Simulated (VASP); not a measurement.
# Na (Im-3m) in VASP: further runs

The runs below take Na through single point, relaxation of cell and atoms, with r2SCAN.

Program: VASP 6.6.1. These are calculated values, not measurements. Logs are shortened: lines on timing, memory, paths and dates and some standing lists are left out, and cuts for length are marked.

## Step 1: The cell of the first run

The structure is cubic, space group Im-3m (No. 229). The conventional cell has a = 3.588 Å, b = 3.588 Å, c = 3.588 Å, α = 90.00°, β = 90.00°, γ = 90.00°. Within 4.1 Å of Na (site symmetry m-3m) lie 14 Na at 3.11 to 3.59 Å.

## Step 2: Single point, r2SCAN

Input file POSCAR:

```
Na
1.0
   -1.7938690634      1.7938690634      1.7938690634
    1.7938690634     -1.7938690634      1.7938690634
    1.7938690634      1.7938690634     -1.7938690634
Na
1
Direct
    0.0000000000      0.0000000000      0.0000000000
```

Input file INCAR.step1:

```
ALGO = Normal ; EDIFF = 1E-4
ENCUT = 520 ; GGA = PE
ISMEAR = 0 ; LASPH = T
LCHARG = F ; LREAL = F
LWAVE = T ; NBANDS = 10
NELM = 60 ; PREC = Accurate
SIGMA = 0.1
```

Input file INCAR.step2:

```
ALGO = Normal ; EDIFF = 1E-7
ENCUT = 520 ; ISIF = 2
ISMEAR = 0 ; ISTART = 1
LASPH = T ; LCHARG = F
LMIXTAU = T ; LREAL = F
LWAVE = F ; METAGGA = R2SCAN
NBANDS = 10 ; NELM = 60
PREC = Accurate ; SIGMA = 0.1
```

Input file KPOINTS:

```
k-points
0
Gamma
  8 8 8
```

Potentials or basis: VASP PAW PBE potentials, release 64 (Na_pv).

Command:

```console
cat potpaw_PBE.64/Na_pv/POTCAR > POTCAR
cp INCAR.step1 INCAR
mpirun -np 1 vasp_std > vasp.out
cp INCAR.step2 INCAR
mpirun -np 1 vasp_std > vasp.out
```

OUTCAR:

```text
EDIFF = 1E-7
   ENCUT = 520
   ISIF = 2
   ISMEAR = 0
   ISTART = 1
   LASPH = T
   LREAL = F
   METAGGA = R2SCAN
   NELM = 60
   PREC = Accurate

 ion  position               nearest neighbor table
   1  0.000  0.000  0.000-

  LATTYP: Found a body centered cubic cell.
 ALAT       =     3.5877381268

  Lattice vectors:

 A1 = (  -1.7938690634,   1.7938690634,   1.7938690634)
 A2 = (   1.7938690634,  -1.7938690634,   1.7938690634)
 A3 = (   1.7938690634,   1.7938690634,  -1.7938690634)

Analysis of symmetry for initial positions (statically):
=====================================================================
 Subroutine PRICEL returns:
 Original cell was already a primitive cell.

 Routine SETGRP: Setting up the symmetry group for a
 body centered cubic supercell.

 Subroutine GETGRP returns: Found 48 space group operations
 (whereof 48 operations were pure point group operations)
 out of a pool of 48 trial point group operations.

The static configuration has the point symmetry O_h .

Analysis of symmetry for dynamics (positions and initial velocities):
=====================================================================
 Subroutine PRICEL returns:
 Original cell was already a primitive cell.

 Routine SETGRP: Setting up the symmetry group for a
 body centered cubic supercell.

 Subroutine GETGRP returns: Found 48 space group operations
 (whereof 48 operations were pure point group operations)
 out of a pool of 48 trial point group operations.

The dynamic configuration has the point symmetry O_h .

 Subroutine INISYM returns: Found 48 space group operations
 (whereof 48 operations are pure point group operations),
 and found     1 'primitive' translations

----------------------------------------------------------------------------------------

                                     Primitive cell

  volume of cell :      23.0904

  direct lattice vectors                    reciprocal lattice vectors
    -1.793869063  1.793869063  1.793869063     0.000000000  0.278727144  0.278727144
     1.793869063 -1.793869063  1.793869063     0.278727144  0.000000000  0.278727144
     1.793869063  1.793869063 -1.793869063     0.278727144  0.278727144  0.000000000

  length of vectors
     3.107072360  3.107072360  3.107072360     0.394179707  0.394179707  0.394179707

  position of ions in fractional coordinates (direct lattice)
     0.000000000  0.000000000  0.000000000
[... 79 lines left out ...]
   NSW    =      0    number of steps for IOM
   IBRION =     -1    ionic relax: 0-MD 1-quasi-New 2-CG
   NFREE  =      0    steps in history (QN), initial steepest desc. (CG)
   ISIF   =      2    stress and relaxation
   ISYM   =      2    0-nonsym 1-usesym 2-fastsym
   POTIM  = 0.5000    time-step for ionic-motion
   TEBEG  =    0.0;   TEEND  =   0.0 temperature during run
   PSTRESS=    0.0 pullay stress
   NELECT =       7.0000    total number of electrons
   NUPDOWN=      -1.0000    fix difference up-down
   EMIN   =  10.00;   EMAX   =-10.00  energy-range for DOS
   EFERMI =   0.00;   METHOD = LEGACY
   ISMEAR =     0;   SIGMA  =   0.10  broadening in eV -4-tet -1-fermi 0-gaus
   EFERMI_NEDOS =   21; number of points for ismear=-14 and -15
   IALGO  =     38    algorithm
   IMIX   =      4    mixing-type and parameters
     AMIX     =   0.40;   BMIX     =  1.00
     AMIX_MAG =   1.60;   BMIX_MAG =  1.00
  volume/ion in A,a.u.               =      23.09       155.82
  Fermi-wavevector in a.u.,A,eV,Ry     =   1.099757  2.078240 16.455780  1.209466
  Thomas-Fermi vector in A             =   2.236157
   LORBIT       =      0    0 simple, 1 ext, 2 COOP (PROOUT), +10 PAW based schemes
   METAGGA = R2SCAN    functional components
   LHFCALC =     F    Hartree Fock is set to
   AEXX    =    0.0000 exact exchange contribution
   IVDW    =     0    specifies the selected vdW correction
   LEPSILON=     F    determine dielectric tensor
   LRPA    =     F    only Hartree local field effects (RPA)
 non-spin polarized calculation
 Gauss-broadening in eV      SIGMA  =   0.10
  energy-cutoff  :      520.00
  volume of cell :       23.09
 maximum number of plane-waves:       632
   NGX = 11   NGY = 11   NGZ = 11

 number of electron       7.0000001 magnetization

 Free energy of the ion-electron system (eV)
  ---------------------------------------------------
  ext. energy  EPLUGINS =         0.00000000
  ---------------------------------------------------
  free energy    TOTEN  =        -3.26240897 eV

  energy without entropy =       -3.25899785  energy(sigma->0) =       -3.26070341

 E-fermi :   2.2919     XC(G=0):  -8.4445

 val. band max:        2.0400591905   @ k =   0.2500   0.2500   0.0000
 cond. band min:       2.3793783555   @ k =   0.3750   0.1250   0.0000
 fundamental gap:      0.3393191650
 Fermi energy:         2.2919464114

 k-point     1 :       0.0000    0.0000    0.0000
  band No.  band energies     occupation
      1     -23.6795      2.00000
      2     -23.6795      2.00000
      3     -23.6792      2.00000
      4      -2.5285      2.00000
      5      17.9455      0.00000
      6      17.9466      0.00000
      7      17.9466      0.00000
      8      19.5341      0.00000
      9      19.5341      0.00000
     10      20.3558      0.00000
[... 287 lines left out ...]
 k-point    24 :      -0.3750    0.3750    0.2500
  band No.  band energies     occupation
      1     -23.8052      2.00000
      2     -23.7540      2.00000
      3     -23.7395      2.00000
      4       2.3935      0.15114
      5       7.8474      0.00000
      6      10.8895      0.00000
      7      11.4964      0.00000
      8      15.1367      0.00000
      9      20.9781      0.00000
     10      21.3502      0.00000

 [... further k-points ...]

------------------------ aborting loop because EDIFF is reached ----------------------------------------

  FORCE on cell =-STRESS in cart. coord.  units (eV):
  Direction    XX          YY          ZZ          XY          YZ          ZX
  --------------------------------------------------------------------------------------
  -------------------------------------------------------------------------------------
  Total        1.3633568      1.3633568      1.3633568      0.0000000      0.0000000     -0.0000000
  in kB       94.5992941     94.5992941     94.5992941      0.0000000      0.0000000     -0.0000000
  external PRESSURE =      94.5992941 kB  Pullay stress =       0.0000000 kB

 VOLUME and BASIS-vectors are now :
 -----------------------------------------------------------------------------
  energy-cutoff  :      520.00
  volume of cell :       23.09
      direct lattice vectors                 reciprocal lattice vectors
    -1.793869063  1.793869063  1.793869063     0.000000000  0.278727144  0.278727144
     1.793869063 -1.793869063  1.793869063     0.278727144  0.000000000  0.278727144
     1.793869063  1.793869063 -1.793869063     0.278727144  0.278727144  0.000000000

 POSITION                                       TOTAL-FORCE (eV/Angst)
 -----------------------------------------------------------------------------------
      0.00000      0.00000      0.00000        -0.000000      0.000000      0.000000
 -----------------------------------------------------------------------------------
    total drift:                                0.000000      0.000000      0.000000

  FREE ENERGIE OF THE ION-ELECTRON SYSTEM (eV)
  ---------------------------------------------------
  free  energy   TOTEN  =        -3.2624089703 eV

  energy  without entropy=       -3.2589978498  energy(sigma->0) =       -3.26070341
```

OUTCAR.step1:

```text
EDIFF = 1E-4
   ENCUT = 520
   GGA = PE
   ISMEAR = 0
   LASPH = T
[... 527 lines left out ...]

 POSITION                                       TOTAL-FORCE (eV/Angst)
 -----------------------------------------------------------------------------------
      0.00000      0.00000      0.00000        -0.000000      0.000000      0.000000
 -----------------------------------------------------------------------------------
    total drift:                               -0.000000      0.000000      0.000000

  FREE ENERGIE OF THE ION-ELECTRON SYSTEM (eV)
  ---------------------------------------------------
  free  energy   TOTEN  =        -1.0378333469 eV

  energy  without entropy=       -1.0344075428  energy(sigma->0) =       -1.03612044
```

Run time: 20 s. Hardware: 1 thread of AMD EPYC 9R45 (Zen 5), shared host; peak memory 0.1 GiB.

What came out:

```yaml
Free_energy: -3.2624 eV
Pressure: 9.5 GPa
Band_gap_on_the_k_mesh: zero (an odd number of electrons rules out a gap without spin polarisation)
```

Levels at points of the mesh, in eV from the Fermi level:
| k point | band 1 | band 2 | band 3 | band 4 | band 5 | band 6 | band 7 |
| --- | --- | --- | --- | --- | --- | --- | --- |
| (0.00, 0.00, 0.00) | -25.97 | -25.97 | -25.97 | -4.82 | 15.65 | 15.65 | 15.65 |
| (0.50, 0.00, 0.00) | -26.14 | -26.02 | -25.97 | 0.75 | 1.79 | 10.58 | 13.04 |
| (0.50, 0.50, 0.50) | -26.09 | -26.09 | -26.09 | 5.18 | 5.18 | 7.21 | 7.21 |

Caveat: the cell stands under pressure; the PAW data sets were made with another functional, which shifts forces and pressure a little.

(Part 1 of 3 ends here.)

The gap in the log of VASP goes by the Fermi energy; the results here count the filled bands.